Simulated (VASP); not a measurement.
# SiO2: single point with r2SCAN

SiO2:

```
Si O
1.0
    -2.47324    2.47324    3.65636
     2.47324   -2.47324    3.65636
     2.47324    2.47324   -3.65636
Si O
2 4
Direct
  0.00000 0.00000 0.00000
  0.75000 0.25000 0.50000
  0.97317 0.62500 0.84817
  0.37500 0.22317 0.34817
  0.77683 0.12500 0.15183
  0.87500 0.02683 0.65183
```

| Item | Value |
| --- | --- |
| Program | VASP 6.6.1 |
| Task | single point |
| Functional | r2SCAN |
| Potentials or basis | VASP PAW PBE potentials, release 64 (Si, O) |
| Cutoff | 520 eV |
| k mesh | 8 × 8 × 8 |
| Occupations | gaussian, width 0.02 eV |
| Spin | no spin polarisation |

* Pressure: 0.2 GPa
* Band gap on the k mesh: 6.56 eV

Levels at points of the mesh, in eV from the valence-band top:
| k point | band 13 | band 14 | band 15 | band 16 | band 17 | band 18 | band 19 | band 20 |
| --- | --- | --- | --- | --- | --- | --- | --- | --- |
| (0.00, 0.00, 0.00) | -1.57 | -0.71 | 0.00 | 0.00 | 6.56 | 9.70 | 11.72 | 11.74 |
| (0.50, 0.00, 0.00) | -1.51 | -0.80 | -0.49 | -0.14 | 9.07 | 9.59 | 10.51 | 11.18 |
| (0.50, 0.50, 0.00) | -0.99 | -0.99 | -0.34 | -0.34 | 9.87 | 9.87 | 11.22 | 11.22 |
| (0.50, 0.50, 0.50) | -1.50 | -1.50 | -0.32 | -0.32 | 9.63 | 9.63 | 11.11 | 11.11 |

Wall time 6.2 min on 1 thread of Intel(R) Xeon(R) Platinum 8488C (Sapphire Rapids), on a shared host, peak memory 0.3 GiB.

Caveat: the PAW data sets were made with another functional, which shifts forces and pressure a little. r2SCAN opens gaps a little over a GGA but as a rule still falls short of measured ones.
